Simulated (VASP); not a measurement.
Here is a VASP 6.6.1 calculation.

Contents of POSCAR:

```
TiC
1.0
    0.0000000000      2.1593000000      2.1593000000
    2.1593000000      0.0000000000      2.1593000000
    2.1593000000      2.1593000000      0.0000000000
Ti C
1 1
Direct
    0.0000000000      0.0000000000      0.0000000000
    0.5000000000      0.5000000000      0.5000000000
```

Contents of INCAR.step1:

```
SYSTEM = TiC
  PREC = Accurate
  ENCUT = 660
  ISMEAR = 1
  SIGMA = 0.1
  LREAL = .FALSE.
  LASPH = .TRUE.
  NELM = 120
  NBANDS = 15
  GGA = PE
  ALGO = Normal
  EDIFF = 1E-5
  LWAVE = .TRUE.
  LCHARG = .FALSE.
  GGA_COMPAT = .FALSE.
```

The input INCAR.step2:

```
SYSTEM = TiC
  PREC = Accurate
  ENCUT = 660
  EDIFF = 1E-6
  ISMEAR = 1
  SIGMA = 0.1
  LREAL = .FALSE.
  LASPH = .TRUE.
  NELM = 120
  ALGO = Normal
  ISIF = 2
  LWAVE = .FALSE.
  LCHARG = .TRUE.
  METAGGA = R2SCAN
  LMIXTAU = .TRUE.
  LELF = .TRUE.
  LVHAR = .TRUE.
  NBANDS = 15
  ISTART = 1
  GGA_COMPAT = .FALSE.
```

KPOINTS

```
regular mesh
0
G
  12 12 12
  0 0 0
```

Potentials or basis: VASP PAW PBE potentials, release 64 (Ti_sv, C).

Command:

```console
$ cat potpaw_PBE.64/Ti_sv/POTCAR potpaw_PBE.64/C/POTCAR > POTCAR
$ cp INCAR.step1 INCAR
$ mpirun -np 1 vasp_std > vasp.out
$ cp INCAR.step2 INCAR
$ mpirun -np 1 vasp_std > vasp.out
```

What does it give for the pressure?

2.5 GPa.

Predict the band gap on the k mesh.

zero (bands 8 and 9 overlap by 1.32 eV).

Caveat: the PAW data sets were made with another functional, which shifts forces and pressure a little.

Run time: the r2SCAN single point behind this (2 atoms in its input) took 2.2 min on one MPI rank of Intel Xeon 8481C. The host was shared, so the time is rough.
